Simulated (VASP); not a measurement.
# AcP (R-3m) in VASP: further runs

Runs on AcP. Level: LDA. Tasks: single point, relaxation of shape and atoms at fixed volume.

Program: VASP 6.6.1. These are calculated values, not measurements. Logs are shortened: lines on timing, memory, paths and dates and some standing lists are left out, and cuts for length are marked.

## Step 1: The cell of the first run

The typed cell holds 2 atoms: a = 4.342 Å, b = 4.342 Å, c = 4.342 Å, α = 60.05°, β = 60.05°, γ = 60.05°.

## Step 2: Single point, LDA (28.98 Å³/atom)

Contents of INCAR:

```
PREC = Accurate
ENCUT = 520
EDIFF = 1E-6
ISMEAR = 0
SIGMA = 0.05
LREAL = False
LASPH = True
NELM = 100
ALGO = Normal
ISIF = 2
LWAVE = False
LCHARG = False
GGA = CA
NBANDS = 15
```

Contents of KPOINTS:

```
Automatic mesh
0
Gamma
  8 8 8
```

Contents of POSCAR:

```
AcP
1.0
    2.1727516777      1.2544387661      3.5438996263
   -2.1727516777      1.2544387661      3.5438996263
    0.0000000000     -2.5088775319      3.5438996264
Ac P
1 1
Direct
    0.5000000000      0.5000000000      0.5000000000
    0.0000000000      0.0000000000      0.0000000000
```

Potentials or basis: VASP PAW LDA potentials, release 64 (Ac, P).

The run is started by

```
> cat potpaw_LDA.64/Ac/POTCAR potpaw_LDA.64/P/POTCAR > POTCAR
> mpirun -np 1 vasp_std > vasp.out
```

OUTCAR:

```text
PREC = Accurate
   ENCUT = 520
   EDIFF = 1E-6
   ISMEAR = 0
   LREAL = False
   LASPH = True
   NELM = 100
   ISIF = 2
   GGA = CA

 ion  position               nearest neighbor table
   1  0.500  0.500  0.500-   2 3.07   2 3.07   2 3.07   2 3.07   2 3.07   2 3.07
   2  0.000  0.000  0.000-   1 3.07   1 3.07   1 3.07   1 3.07   1 3.07   1 3.07

  LATTYP: Found a trigonal (rhomboedric) cell.
 ALAT       =     4.3420837201
 COS(alpha) =     0.4992121336

  Lattice vectors:

 A1 = (   2.1727516777,   1.2544387661,   3.5438996263)
 A2 = (  -2.1727516777,   1.2544387661,   3.5438996263)
 A3 = (   0.0000000000,  -2.5088775319,   3.5438996264)

Analysis of symmetry for initial positions (statically):
=====================================================================
 Subroutine PRICEL returns:
 Original cell was already a primitive cell.

 Routine SETGRP: Setting up the symmetry group for a
 trigonal (rhombohedral) supercell.

 Subroutine GETGRP returns: Found 12 space group operations
 (whereof 12 operations were pure point group operations)
 out of a pool of 12 trial point group operations.

The static configuration has the point symmetry D_3d.

Analysis of symmetry for dynamics (positions and initial velocities):
=====================================================================
 Subroutine PRICEL returns:
 Original cell was already a primitive cell.

 Routine SETGRP: Setting up the symmetry group for a
 trigonal (rhombohedral) supercell.

 Subroutine GETGRP returns: Found 12 space group operations
 (whereof 12 operations were pure point group operations)
 out of a pool of 12 trial point group operations.

The dynamic configuration has the point symmetry D_3d.

 Subroutine INISYM returns: Found 12 space group operations
 (whereof 12 operations are pure point group operations),
 and found     1 'primitive' translations

----------------------------------------------------------------------------------------

                                     Primitive cell

  volume of cell :      57.9552

  direct lattice vectors                    reciprocal lattice vectors
     2.172751678  1.254438766  3.543899626     0.230122938  0.132861540  0.094058345
    -2.172751678  1.254438766  3.543899626    -0.230122938  0.132861540  0.094058345
     0.000000000 -2.508877532  3.543899626     0.000000000 -0.265723081  0.094058345

  length of vectors
     4.342083720  4.342083720  4.342083720     0.281878924  0.281878924  0.281878924

  position of ions in fractional coordinates (direct lattice)
     0.500000000  0.500000000  0.500000000
     0.000000000  0.000000000  0.000000000

  ion indices of the primitive-cell ions
   primitive index   ion index
                 1           1
                 2           2

----------------------------------------------------------------------------------------

 KPOINTS: Automatic mesh

Automatic generation of k-mesh.
 Grid dimensions read from file:
 generate k-points for:    8    8    8

 Generating k-lattice:

  Cartesian coordinates                     Fractional coordinates (reciprocal lattice)
     0.028765367  0.016607693  0.011757293     0.125000000  0.000000000  0.000000000
    -0.028765367  0.016607693  0.011757293     0.000000000  0.125000000  0.000000000
     0.000000000 -0.033215385  0.011757293     0.000000000  0.000000000  0.125000000

  Length of vectors
     0.035234866  0.035234866  0.035234866

  Shift w.r.t. Gamma in fractional coordinates (k-lattice)
     0.000000000  0.000000000  0.000000000

 Subroutine IBZKPT returns following result:
 ===========================================

 Found     65 irreducible k-points:

 Following reciprocal coordinates:
            Coordinates               Weight
  0.000000  0.000000  0.000000      1.000000
  0.125000  0.000000  0.000000      6.000000
  0.250000  0.000000  0.000000      6.000000
  0.375000 -0.000000  0.000000      6.000000
  0.500000  0.000000  0.000000      3.000000
  0.125000  0.125000  0.000000      6.000000
[... 16 lines left out ...]
  0.250000  0.125000  0.125000      6.000000
  0.375000  0.125000  0.125000      6.000000
 [... further k-points ...]
   k-points           NKPTS =     65   k-points in BZ     NKDIM =     65   number of bands    NBANDS=     15
   number of dos      NEDOS =    301   number of ions     NIONS =      2
   total plane-waves  NPLWV =  32768
   dimension x,y,z NGX =    32 NGY =   32 NGZ =   32
   dimension x,y,z NGXF=    64 NGYF=   64 NGZF=   64
   ions per type =               1   1
   NGX,Y,Z   is equivalent  to a cutoff of  12.25, 12.25, 12.25 a.u.
   NGXF,Y,Z  is equivalent  to a cutoff of  24.50, 24.50, 24.50 a.u.
 SYSTEM =  unknown system
   PREC   = accura    normal or accurate (medium, high low for compatibility)
   ISTART =      0    job   : 0-new  1-cont  2-samecut
   ICHARG =      2    charge: 1-file 2-atom 10-const
   ISPIN  =      1    spin polarized calculation?
   LNONCOLLINEAR =      F non collinear calculations
   LSORBIT =      F    spin-orbit coupling
   LASPH  =      T    aspherical Exc in radial PAW
   ENCUT  =  520.0 eV  38.22 Ry    6.18 a.u.   8.07  8.07  8.07*2*pi/ulx,y,z
   NELM   =    100;   NELMIN=  2; NELMDL= -5     # of ELM steps
   EDIFF  = 0.1E-05   stopping-criterion for ELM
   LREAL  =      F    real-space projection
   EDIFFG = 0.1E-04   stopping-criterion for IOM
   NSW    =      0    number of steps for IOM
   IBRION =     -1    ionic relax: 0-MD 1-quasi-New 2-CG
   NFREE  =      0    steps in history (QN), initial steepest desc. (CG)
   ISIF   =      2    stress and relaxation
   ISYM   =      2    0-nonsym 1-usesym 2-fastsym
   POTIM  = 0.5000    time-step for ionic-motion
   TEBEG  =    0.0;   TEEND  =   0.0 temperature during run
   PSTRESS=    0.0 pullay stress
   NELECT =      16.0000    total number of electrons
   NUPDOWN=      -1.0000    fix difference up-down
   EMIN   =  10.00;   EMAX   =-10.00  energy-range for DOS
   EFERMI =   0.00;   METHOD = LEGACY
   ISMEAR =     0;   SIGMA  =   0.05  broadening in eV -4-tet -1-fermi 0-gaus
   EFERMI_NEDOS =   21; number of points for ismear=-14 and -15
   IALGO  =     38    algorithm
   IMIX   =      4    mixing-type and parameters
     AMIX     =   0.40;   BMIX     =  1.00
     AMIX_MAG =   1.60;   BMIX_MAG =  1.00
  volume/ion in A,a.u.               =      28.98       195.55
  Fermi-wavevector in a.u.,A,eV,Ry     =   1.065984  2.014418 15.460602  1.136322
  Thomas-Fermi vector in A             =   2.201554
   LORBIT       =      0    0 simple, 1 ext, 2 COOP (PROOUT), +10 PAW based schemes
   GGA     = CA    functional components
   LHFCALC =     F    Hartree Fock is set to
   AEXX    =    0.0000 exact exchange contribution
   IVDW    =     0    specifies the selected vdW correction
   LEPSILON=     F    determine dielectric tensor
   LRPA    =     F    only Hartree local field effects (RPA)
 non-spin polarized calculation
 Gauss-broadening in eV      SIGMA  =   0.05
  energy-cutoff  :      520.00
  volume of cell :       57.96
 maximum number of plane-waves:      1588
   NGX = 17   NGY = 17   NGZ = 17

 number of electron      15.9999999 magnetization

 Free energy of the ion-electron system (eV)
  ---------------------------------------------------
  ext. energy  EPLUGINS =         0.00000000
  ---------------------------------------------------
  free energy    TOTEN  =       -13.58831400 eV

  energy without entropy =      -13.58758777  energy(sigma->0) =      -13.58795089

 E-fermi :   5.5918     XC(G=0): -10.0765

 val. band max:        5.5838978727   @ k =   0.5000   0.5000   0.0000
 cond. band min:       5.6018336271   @ k =   0.0000   0.0000   0.0000
 fundamental gap:      0.0179357544
 Fermi energy:         5.5918270296

 k-point     1 :       0.0000    0.0000    0.0000
  band No.  band energies     occupation
      1     -28.3254      2.00000
      2      -7.9726      2.00000
      3      -7.9726      2.00000
      4      -7.9713      2.00000
      5      -3.6789      2.00000
      6       5.6018      0.77715
      7       5.6018      0.77715
      8       5.6058      0.69315
      9       7.4984      0.00000
     10       7.4984      0.00000
     11       7.5104      0.00000
     12       8.6807      0.00000
     13       8.6807      0.00000
     14       8.8099      0.00000
     15       9.9208      0.00000

 k-point     2 :       0.1250    0.0000    0.0000
  band No.  band energies     occupation
      1     -28.3201      2.00000
      2      -8.1634      2.00000
      3      -7.9833      2.00000
      4      -7.9823      2.00000
      5      -3.3871      2.00000
      6       4.8370      2.00000
      7       5.1940      2.00000
      8       5.1986      2.00000
      9       7.5150      0.00000
     10       7.7615      0.00000
     11       7.7717      0.00000
     12       9.2984      0.00000
     13       9.2989      0.00000
     14       9.6421      0.00000
     15      10.4622      0.00000

 k-point     3 :       0.2500    0.0000    0.0000
  band No.  band energies     occupation
      1     -28.3072      2.00000
      2      -8.5561      2.00000
      3      -8.0087      2.00000
      4      -8.0081      2.00000
      5      -2.7237      2.00000
      6       3.6196      2.00000
      7       4.5326      2.00000
      8       4.5385      2.00000
      9       7.7130      0.00000
     10       8.4551      0.00000
     11       8.4653      0.00000
     12      10.5511      0.00000
     13      10.5529      0.00000
     14      11.2441      0.00000
     15      11.4814      0.00000

 k-point     4 :       0.3750   -0.0000    0.0000
  band No.  band energies     occupation
      1     -28.2942      2.00000
      2      -8.8857      2.00000
      3      -8.0338      2.00000
      4      -8.0335      2.00000
      5      -2.0615      2.00000
      6       2.6542      2.00000
      7       4.0606      2.00000
      8       4.0675      2.00000
      9       8.3744      0.00000
     10       9.4816      0.00000
     11       9.4918      0.00000
     12      11.5630      0.00000
     13      11.5650      0.00000
     14      11.5793      0.00000
     15      11.7989      0.00000
[... 307 lines left out ...]
 k-point    22 :       0.1250    0.1250    0.1250
  band No.  band energies     occupation
      1     -28.3200      2.00000
      2      -8.1626      2.00000
      3      -7.9834      2.00000
      4      -7.9834      2.00000
      5      -3.3870      2.00000
      6       4.8408      2.00000
      7       5.1934      2.00000
      8       5.1934      2.00000
      9       7.5184      0.00000
     10       7.7614      0.00000
     11       7.7614      0.00000
     12       9.3006      0.00000
     13       9.3006      0.00000
     14       9.6450      0.00000
     15      10.4670      0.00000

 k-point    23 :       0.2500    0.1250    0.1250
  band No.  band energies     occupation
      1     -28.3122      2.00000
      2      -8.3655      2.00000
      3      -8.0633      2.00000
      4      -7.9784      2.00000
      5      -3.0095      2.00000
      6       3.9917      2.00000
      7       4.6187      2.00000
      8       5.2032      2.00000
      9       7.5961      0.00000
     10       7.8660      0.00000
     11       8.6144      0.00000
     12       9.0265      0.00000
     13      10.4536      0.00000
     14      10.9735      0.00000
     15      11.0701      0.00000

 k-point    24 :       0.3750    0.1250    0.1250
  band No.  band energies     occupation
      1     -28.2993      2.00000
      2      -8.6724      2.00000
      3      -8.1308      2.00000
      4      -8.0041      2.00000
      5      -2.4479      2.00000
      6       3.1345      2.00000
      7       4.1612      2.00000
      8       4.7575      2.00000
      9       7.8923      0.00000
     10       8.4594      0.00000
     11       9.6972      0.00000
     12       9.9190      0.00000
     13      11.4977      0.00000
     14      11.5232      0.00000
     15      11.8313      0.00000

 [... further k-points ...]

------------------------ aborting loop because EDIFF is reached ----------------------------------------

  FORCE on cell =-STRESS in cart. coord.  units (eV):
  Direction    XX          YY          ZZ          XY          YZ          ZX
  --------------------------------------------------------------------------------------
  -------------------------------------------------------------------------------------
  Total        0.5636278      0.5636278      0.5878171     -0.0000000      0.0000000      0.0000000
  in kB       15.5815538     15.5815538     16.2502693     -0.0000000      0.0000000      0.0000000
  external PRESSURE =      15.8044589 kB  Pullay stress =       0.0000000 kB

 VOLUME and BASIS-vectors are now :
 -----------------------------------------------------------------------------
  energy-cutoff  :      520.00
  volume of cell :       57.96
      direct lattice vectors                 reciprocal lattice vectors
     2.172751678  1.254438766  3.543899626     0.230122938  0.132861540  0.094058345
    -2.172751678  1.254438766  3.543899626    -0.230122938  0.132861540  0.094058345
     0.000000000 -2.508877532  3.543899626     0.000000000 -0.265723081  0.094058345

 POSITION                                       TOTAL-FORCE (eV/Angst)
 -----------------------------------------------------------------------------------
      0.00000      0.00000      5.31585        -0.000000      0.000000      0.000000
      0.00000      0.00000      0.00000         0.000000     -0.000000     -0.000000
 -----------------------------------------------------------------------------------
    total drift:                               -0.000000      0.000000     -0.000000

  FREE ENERGIE OF THE ION-ELECTRON SYSTEM (eV)
  ---------------------------------------------------
  free  energy   TOTEN  =       -13.5883140021 eV

  energy  without entropy=      -13.5875877743  energy(sigma->0) =      -13.58795089
```

It took 24 s on 1 thread of Intel Xeon Platinum 8559C (Emerald Rapids), shared host; peak memory 0.21 GiB.

Results:

```
Free energy            : -13.5883 eV
Pressure               : 1.6 GPa
Band gap on the k mesh : zero (bands 8 and 9 overlap by 0.02 eV)
```

Caveat: spin-orbit coupling is left out, which moves the levels of the heavy elements.

## Step 3: Relaxation of shape and atoms at fixed volume, LDA (28.98 Å³/atom)

Contents of INCAR:

```
ALGO = Fast
EDIFF = 1E-7
EDIFFG = -0.01
ENCUT = 600
IBRION = 2
ISIF = 4
ISMEAR = 0
LASPH = T
LCHARG = F
LREAL = F
LWAVE = F
NELM = 80
NSW = 60
PREC = Accurate
SIGMA = 0.05
```

Contents of KPOINTS:

```
k-points
0
Gamma
  8 8 8
```

POSCAR is that of step 2.

Potentials or basis: VASP PAW LDA potentials, release 64 (Ac, P).

The run is started by

```
> cat potpaw_LDA.64/Ac/POTCAR potpaw_LDA.64/P/POTCAR > POTCAR
> mpirun -np 1 vasp_std > vasp.out
```

It took 64 s on 1 thread of Intel Xeon Platinum 8559C (Emerald Rapids), shared host; peak memory 0.24 GiB.

Results (log left out):

| Property | Result |
| --- | --- |
| Free energy | -13.5885 eV |
| Pressure after relaxing | 1.6 GPa |
| Band gap on the k mesh | zero (bands 8 and 9 overlap by 0.02 eV) |

Final structure:
```
CELL_PARAMETERS angstrom
2.17275 1.25444 3.54390
-2.17275 1.25444 3.54390
0.00000 -2.50888 3.54390
ATOMIC_POSITIONS crystal
Ac 0.50000 0.50000 0.50000
P 0.00000 0.00000 0.00000
```

Levels at points of the mesh, in eV from the Fermi level:
```csv
k point,band 4,band 5,band 6,band 7,band 8,band 9,band 10,band 11,band 12
"(0.00, 0.00, 0.00)",-13.56,-9.27,0.01,0.01,0.01,1.91,1.91,1.92,3.21
"(0.50, 0.00, 0.00)",-13.63,-7.36,-3.32,-1.70,-1.69,3.47,4.93,4.94,5.20
"(0.50, 0.50, 0.00)",-13.85,-8.82,-0.44,-0.16,-0.01,-0.01,4.56,5.06,5.64
"(0.50, 0.50, 0.50)",-13.64,-7.36,-3.32,-1.70,-1.70,3.47,4.93,4.95,5.13
```

Caveat: spin-orbit coupling is left out, which moves the levels of the heavy elements.

## Step 4: Single point, LDA (29.57 Å³/atom)

This run uses another cell than the first one, of 29.57 Å³/atom.

Contents of INCAR:

```
PREC = Accurate ; ENCUT = 520
EDIFF = 1E-6 ; ISMEAR = 0
SIGMA = 0.05 ; LREAL = False
LASPH = True ; NELM = 100
ALGO = Normal ; ISIF = 2
LWAVE = False ; LCHARG = False
NBANDS = 15
```

Contents of KPOINTS:

```
Automatic mesh
0
Gamma
  6 6 6
```

Contents of POSCAR:

```
AcP
1.0
    2.1874328776      1.2629149607      3.5678456204
   -2.1874328776      1.2629149607      3.5678456204
    0.0000000000     -2.5258299214      3.5678456205
Ac P
1 1
Direct
    0.5000000000      0.5000000000      0.5000000000
    0.0000000000      0.0000000000      0.0000000000
```

The run is started by

```
> cat potpaw_LDA.64/Ac/POTCAR potpaw_LDA.64/P/POTCAR > POTCAR
> mpirun -np 1 vasp_std > vasp.out
```

Run time: 19 s. Hardware: 1 thread of Intel Xeon Platinum 8559C (Emerald Rapids), shared host; peak memory 0.19 GiB.

The run converged. Its results:

```yaml
Free_energy: -13.5868 eV
Pressure: 0.1 GPa
Band_gap_on_the_k_mesh: zero (bands 8 and 9 overlap by 0.05 eV)
```

Levels at points of the mesh, in eV from the Fermi level:
```tsv
k point	band 4	band 5	band 6	band 7	band 8	band 9	band 10	band 11	band 12	band 13
(0.00, 0.00, 0.00)	-13.64	-9.22	0.01	0.01	0.02	1.91	1.91	1.92	3.06	3.06
(0.50, 0.00, 0.00)	-13.71	-7.41	-3.28	-1.66	-1.65	3.44	4.90	4.91	4.99	5.16
(0.50, 0.50, 0.00)	-13.91	-8.78	-0.50	-0.12	-0.03	-0.03	4.50	4.90	5.58	5.76
(0.50, 0.50, 0.50)	-13.71	-7.41	-3.27	-1.66	-1.66	3.45	4.90	4.90	5.00	5.17
```

Caveat: spin-orbit coupling is left out, which moves the levels of the heavy elements.

(Part 1 of 2 ends here.)

The gap in the log of VASP goes by the Fermi energy; the results here count the filled bands.